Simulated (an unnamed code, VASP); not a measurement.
# Two plane-wave programs on AlGa3N4

```
Al Ga N
1.0
     5.13892    0.00000    0.00002
     0.00000    3.16341    0.00000
    -0.00369    0.00000    5.27161
Al Ga N
1 3 4
Direct
  0.00058 0.50000 0.66730
  0.49917 0.50000 0.33506
  0.49925 0.00000 0.83146
  0.99986 0.00000 0.16619
  0.11941 0.50000 0.34060
  0.11733 0.00000 0.82593
  0.62024 0.00000 0.16619
  0.63175 0.50000 0.66727
```

Change from the starting cell: strain -0.0375 x Voigt [0, 0, 1, 0, 0, 0], atoms carried along.

Alike in both runs: task single point; functional r2SCAN; k mesh 6 × 8 × 4; occupations gaussian, width 0.05 eV; no spin polarisation.

|  | VASP | unnamed code |
| --- | --- | --- |
| version | VASP 6.6.1 | unnamed code |
| potentials or method | VASP PAW PBE potentials, release 64 (Al, Ga_d, N) | scalar-relativistic, plane waves, PAW |
| plane-wave cutoff (eV) | 520 | 500 |
| valence electrons in the cell | 62 | 62 |

The unnamed code gave:

```
gap on the k mesh at the Fermi level (eV)                     : 3.04
least direct gap on the mesh (eV)                             : 3.04
pressure (GPa)                                                : 8.7
traceless stress, the component that is largest in VASP (GPa) : 10.10
rms of the force components (eV/Å)                            : 0.309
```

Question: Which values does VASP return?

Answer: gap on the k mesh at the Fermi level (eV): 3.03; least direct gap on the mesh (eV): 3.03; pressure (GPa): 9.5; traceless stress, the component that is largest in VASP (GPa): 10.25; rms of the force components (eV/Å): 0.318.

VASP's potentials were made for PBE, not for r2SCAN. Atom by atom the forces differ by 0.032 eV/Å (rms over components). With one functional, cell and mesh, what is left measures potentials, basis and numerics.

How long it took:

- unnamed code: 15 s of wall time on 2 threads of a virtual AMD Turin (Zen 5), started by `dft run input.yaml --threads 2 --pin off --max-ram 5120MiB --backend cpu --events-out ev --progress --plain --runs-dir out`.

Each run was timed once on a shared host, so it is rough. A time includes anything else that the run computed. The unnamed code was a development build.
